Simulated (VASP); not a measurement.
Write the native input for VASP 6.6.1 that does the following.

* Task: single point
* Functional: PBEsol
* Potentials or basis: VASP PAW PBE potentials, release 64 (P, Sb, B)
* Cutoff: 420 eV
* k mesh: 4 × 4 × 4
* Occupations: fermi-dirac, width 0.086 eV
* Spin: no spin polarisation
* Dipole correction: no
* Further INCAR settings: ALGO = Normal; EDIFF = 1e-06; NBANDS = 16

The structure of B2SbP lies in POSCAR:

```
B2SbP
1.0
    1.7340726550      1.0011673142      5.6870624058
   -1.7340726550      1.0011673142      5.6870624058
    0.0000000000     -2.0023346283      5.6870624058
P Sb B
1 1 2
Direct
    0.0338364448      0.0009006852     -0.0142455314
    0.4902242153      0.4977971391      0.5046302808
    0.6498490010      0.6364729755      0.6044821387
    0.1083747245      0.1308230342      0.1292471168
```

These files were run (other wordings do the same):

INCAR

```
PREC = Accurate
ENCUT = 420
EDIFF = 1E-6
ISMEAR = -1
SIGMA = 0.086
LREAL = False
LASPH = True
NELM = 120
ALGO = Normal
ISIF = 2
LWAVE = False
LCHARG = False
GGA = PS
NBANDS = 16
GGA_COMPAT = False
```

KPOINTS

```
Automatic mesh
0
Gamma
  4 4 4
```

Potentials or basis: VASP PAW PBE potentials, release 64 (P, Sb, B).

The run is started by

```bash
$ cat potpaw_PBE.64/P/POTCAR potpaw_PBE.64/Sb/POTCAR potpaw_PBE.64/B/POTCAR > POTCAR
$ mpirun -np 1 vasp_std > vasp.out
```

It gave:

```yaml
Pressure: 1.1 GPa
Largest_force: 2.059 eV/Å
Band_gap_on_the_k_mesh: 0.56 eV (least direct gap 1.95 eV)
```

Caveat: the k points lie up to 0.53 Å⁻¹ apart; the atoms stand as in a frame of molecular dynamics; semilocal functionals underestimate gaps, and a narrow one can read as zero; the PAW data sets were made with another functional, which shifts forces and pressure a little; spin-orbit coupling is left out, which moves the levels of the heavy elements.

Run time: 41 s on 1 thread of Intel Xeon 8481C, with other jobs on the host, peak memory 0.25 GiB.
